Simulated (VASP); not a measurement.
Runs of VASP 6.6.1 on SiO. The structure is cubic, space group Pm-3m (No. 221). The conventional cell has a = 2.807 Å, b = 2.807 Å, c = 2.807 Å, α = 90.00°, β = 90.00°, γ = 90.00°. Si (site symmetry m-3m) has 8 O at 2.43 Å and 6 Si at 2.81 Å within 3.2 Å. O (site symmetry m-3m) has 8 Si at 2.43 Å and 6 O at 2.81 Å within 3.2 Å. 

```tsv
level	grid for exact exchange (PRECFOCK)	share of exact exchange	screening parameter	gap on the mesh (eV)	pressure (GPa)
PBE	-	-	-	0.28	2.2
PBE-based screened hybrid with 25 % exact exchange	Normal	0.25	0.20787 1/Å	(a)	-1.8
PBE-based screened hybrid with 35 % exact exchange	Normal	0.35	0.20787 1/Å	1.28	(b)
PBE-based screened hybrid with 15 % exact exchange	Normal	0.15	0.20787 1/Å	0.67	-0.2
PBE-based screened hybrid with 50 % exact exchange	Normal	0.5	0.20787 1/Å	1.79	-5.4
```

Alike in all rows: task single point; potentials or basis VASP PAW PBE potentials, release 64 (Si, O); no spin polarisation; cell as given; k mesh 5 × 5 × 5; cutoff (eV) 520; smearing fermi-dirac 0.05 eV.

**Question.** Fill in the values left out.

**Answer.** (a) 0.97; (b) -3.3.

Caveats: all runs use coarse meshes; an odd mesh through Γ misses points on the zone boundary, where band edges can lie; the PAW data sets were made with another functional, which shifts forces and pressure a little (at least some runs).

Cost: 5 timed runs behind this (inputs of 2 atoms) needed 2.3 to 81 s of wall time each (median 60 s), on one MPI rank of Intel Xeon 8481C. For example: PBE single point, 2.3 s. Launch command: `mpirun -np 1 vasp_std > vasp.out`. The hosts were shared with other jobs, which can slow a run.
